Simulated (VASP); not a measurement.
## CdTe: single point with PBE

The system is CdTe.

```
Cd Te
1.0
     3.30869   -3.30869    0.00000
     3.30869    0.00000   -3.30869
     6.61737    6.61737    6.61737
Cd Te
3 3
Direct
  0.66667 0.66667 0.33333
  0.00000 0.00000 0.00000
  0.33333 0.33333 0.66667
  0.66667 0.66667 0.08333
  0.00000 0.00000 0.75000
  0.33333 0.33333 0.41667
```

```yaml
Program: VASP 6.6.1
Task: single point
Functional: PBE
Potentials_or_basis: VASP PAW PBE potentials, release 64 (Cd, Te)
Cutoff: 520 eV
k_mesh: 8 × 8 × 3
Occupations: gaussian, width 0.05 eV
Spin: no spin polarisation
Dipole_correction: no
Further_INCAR_settings: ALGO = Normal; EDIFF = 1e-06; NBANDS = 36
```

```json
{"Pressure": "0.1 GPa", "Band gap on the k mesh": "0.58 eV"}
```

Levels at points of the mesh, in eV from the valence-band top:
| k point | band 25 | band 26 | band 27 | band 28 | band 29 | band 30 |
| --- | --- | --- | --- | --- | --- | --- |
| (0.00, 0.00, 0.00) | 0.00 | 0.00 | 0.00 | 0.58 | 1.85 | 1.85 |
| (0.50, 0.00, 0.00) | -1.48 | -0.97 | -0.97 | 2.67 | 2.68 | 2.68 |

Run time: 4.7 min on 1 thread of Intel Xeon 8259CL (shared host), peak memory 0.43 GiB.

Caveat: semilocal functionals underestimate gaps, and a narrow one can read as zero; spin-orbit coupling is left out, which moves the levels of the heavy elements.
